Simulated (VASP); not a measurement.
Runs of VASP 6.6.1 on NaCl. The structure is that of space group Fm-3m (No. 225), or close to it. The cells are those of the table. 

```csv
level,potentials or basis,cell,gap on the mesh (eV),pressure (GPa)
PBEsol,"VASP PAW PBE potentials, release 64 (Na_pv, Cl)","a = 3.962 Å, angles 60.0°, 2 atoms",(b),0.0
PBEsol,"VASP PAW PBE potentials, release 64 (Na_pv, Cl)","a = 3.875 Å, angles 60.0°, 2 atoms",(c),2.0
PBEsol,"VASP PAW PBE potentials, release 64 (Na_pv, Cl)","a = 3.996 Å, angles 60.0°, 2 atoms",(a),-0.6
LDA,"VASP PAW LDA potentials, release 64 (Na_pv, Cl)","a = 4.152 Å, angles 60.0°, 2 atoms",4.29,-4.2
RPBE,"VASP PAW PBE potentials, release 64 (Na_pv, Cl)","a = 3.962 Å, angles 60.0°, 2 atoms",5.51,3.2
```

Alike in all rows: task single point; no spin polarisation; k mesh 8 × 8 × 8; cutoff (eV) 500; smearing gaussian 0.02 eV.

Q: Fill in the values left out.

A: (a) 4.91; (b) 5.00; (c) 5.27.

Caveats: the PAW data sets were made with another functional, which shifts forces and pressure a little (at least some runs); the cell stands under tension (at least some runs); the cell stands under pressure (at least some runs).

A k mesh can miss the band edges.

Wall times with 2 atoms in the input: PBEsol single point (3 runs), 15 to 21 s each; LDA single point, 20 s; RPBE single point, 22 s. They ran on one MPI rank of Intel Xeon Platinum 8375C (Ice Lake). Launch command: `mpirun -np 1 vasp_std > vasp.out`. Each time covers all that its run computed. The hosts were shared with other jobs.
